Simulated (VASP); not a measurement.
Set up this calculation in VASP 6.6.1, as the native input.

```
Task                   : single point
Functional             : PBE
Potentials or basis    : VASP PAW PBE potentials, release 64 (Al, V_sv, N)
Cutoff                 : 520 eV
k mesh                 : 12 × 12 × 6
Occupations            : gaussian, width 0.1 eV
Spin                   : no spin polarisation
Dipole correction      : no
Further INCAR settings : ALGO = Normal; EDIFF = 1e-06; NBANDS = 31
```

The structure of AlV2N3 lies in POSCAR:

```
AlV2N3
1.0
    2.9259910333      0.0000000000      0.0000000000
   -1.4629955166      2.5339825660      0.0000000000
    0.0000000000      0.0000000000      7.0545034145
Al V N
1 2 3
Direct
    0.0000000000      0.0000000000      0.5000000000
    0.6666666667      0.3333333333      0.8520467434
    0.3333333333      0.6666666667      0.1479532566
    0.3333333333      0.6666666667      0.6618730265
    0.6666666667      0.3333333333      0.3381269735
    0.0000000000      0.0000000000      0.0000000000
```

These files were run (other wordings do the same):

INCAR

```
SYSTEM = AlV2N3
ALGO = Normal
EDIFF = 1E-6
ENCUT = 520
GGA = PE
ISIF = 2
ISMEAR = 0
LASPH = .TRUE.
LCHARG = .FALSE.
LREAL = .FALSE.
LWAVE = .FALSE.
NBANDS = 31
NELM = 80
PREC = Accurate
SIGMA = 0.1
```

KPOINTS

```
k-points
0
G
  12 12 6
  0 0 0
```

Potentials or basis: VASP PAW PBE potentials, release 64 (Al, V_sv, N).

Launch:

```bash
$ cat potpaw_PBE.64/Al/POTCAR potpaw_PBE.64/V_sv/POTCAR potpaw_PBE.64/N/POTCAR > POTCAR
$ mpirun -np 1 vasp_std > vasp.out
```

It gave:

| Quantity | Value |
| --- | --- |
| Pressure | 0.5 GPa |
| Largest force | 0.077 eV/Å |
| Band gap on the k mesh | zero (bands 22 and 23 overlap by 1.27 eV) |

Caveat: the run has no spin polarisation.

Wall time 75 s on 1 thread of Intel(R) Xeon(R) 6975P-C (Granite Rapids), on a shared host, peak memory 0.27 GiB.
